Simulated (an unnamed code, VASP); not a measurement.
# One calculation of Ta4Ti, two programs

```
CELL_PARAMETERS angstrom
4.66174 0.00000 0.00000
0.00000 4.66174 0.00000
0.00000 0.00000 4.66174
ATOMIC_POSITIONS crystal
Ti 0.50000 0.50000 0.50000
Ta 0.00000 0.00000 0.00000
Ta 0.50000 0.50000 0.00000
Ta 0.50000 0.00000 0.50000
Ta 0.00000 0.50000 0.50000
```

Change from the starting cell: species swapped into the Ni4N type (Pm-3m, No. 221).

Alike in both runs: task relaxation of cell and atoms; functional PBE; k mesh 8 × 8 × 8; occupations gaussian, width 0.1 eV; no spin polarisation.

|  | VASP | unnamed code |
| --- | --- | --- |
| version | VASP 6.6.1 | unnamed code |
| potentials or method | VASP PAW PBE potentials, release 64 (Ti_sv, Ta_pv) | scalar-relativistic, plane waves, PAW |
| plane-wave cutoff (eV) | 600 | 420 |
| valence electrons in the cell | 56 | 64 |

```csv
,VASP,unnamed code,unnamed code less VASP
"gap on the k mesh at the Fermi level, each at its own relaxed structure (eV)",none,none,-
relaxed volume (Å³/atom),20.17,20.13,-0.038
relaxed length of the cell vector where the two differ most in proportion (Å),4.654,4.652,-0.0029
```

A gap of «none» marks a metal or a gap that the smearing closes. VASP's potentials hold 56 valence electrons a cell and the unnamed code's 64, so a difference there can come from the potentials and not from the codes.

Spin-orbit coupling is off throughout.

Time and hardware:

|  | VASP | unnamed code |
| --- | --- | --- |
| wall time | not given | 59 s |
| run on | 1 core | 1 thread |
| processor | Intel Xeon 8259CL | AMD EPYC (Zen 3) |
| launch command | `mpirun -np 1 vasp_std > vasp.out` | `dft run input.yaml --threads 1 --pin off --max-ram 2560MiB --backend cpu --events-out ev --progress --plain --runs-dir out` |

Each run was timed once on a shared host, so it is rough. The unnamed code's time covers its whole relaxation, of 4 steps. The unnamed code was a development build.
